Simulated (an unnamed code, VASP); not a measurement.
## Two plane-wave programs on AlN

```
CELL_PARAMETERS angstrom
0.00000 2.03531 2.03531
2.03531 0.00000 2.03531
2.03531 2.03531 0.00000
ATOMIC_POSITIONS crystal
Al 0.00000 0.00000 0.00000
N 0.50000 0.50000 0.50000
```

Alike in both runs: task relaxation of cell and atoms; functional PBE; k mesh 10 × 10 × 10; occupations gaussian, width 0.02 eV; no spin polarisation.

|  | VASP | unnamed code |
| --- | --- | --- |
| version | VASP 6.6.1 | unnamed code |
| potentials or method | VASP PAW PBE potentials, release 64 (Al, N) | scalar-relativistic, plane waves, PAW |
| plane-wave cutoff (eV) | 600 | 420 |
| valence electrons in the cell | 8 | 8 |

The unnamed code gave:

* gap on the k mesh at the Fermi level, each at its own relaxed structure (eV): 4.43
* relaxed volume (Å³/atom): 8.43
* relaxed length of the cell vector where the two differ most in proportion (Å): 2.878

Problem. Which values does VASP return?

Solution. gap on the k mesh at the Fermi level, each at its own relaxed structure (eV): 4.43; relaxed volume (Å³/atom): 8.42; relaxed length of the cell vector where the two differ most in proportion (Å): 2.877.

How long it took:

|  | VASP | unnamed code |
| --- | --- | --- |
| wall time | not given | 1.7 s |
| run on | 1 core | 1 thread |
| processor | Intel Xeon Platinum 8488C (Sapphire Rapids) | Intel Xeon Platinum 8259CL (Skylake/Cascade Lake) |
| launch command | `mpirun -np 1 vasp_std > vasp.out` | `dft run input.yaml --threads 1 --pin off --max-ram 2560MiB --backend cpu --events-out ev --progress --plain --runs-dir out` |

Each time is that of a single run on a shared host, so it is rough. The unnamed code's time covers its whole relaxation, of 2 steps. The unnamed code was a development build.
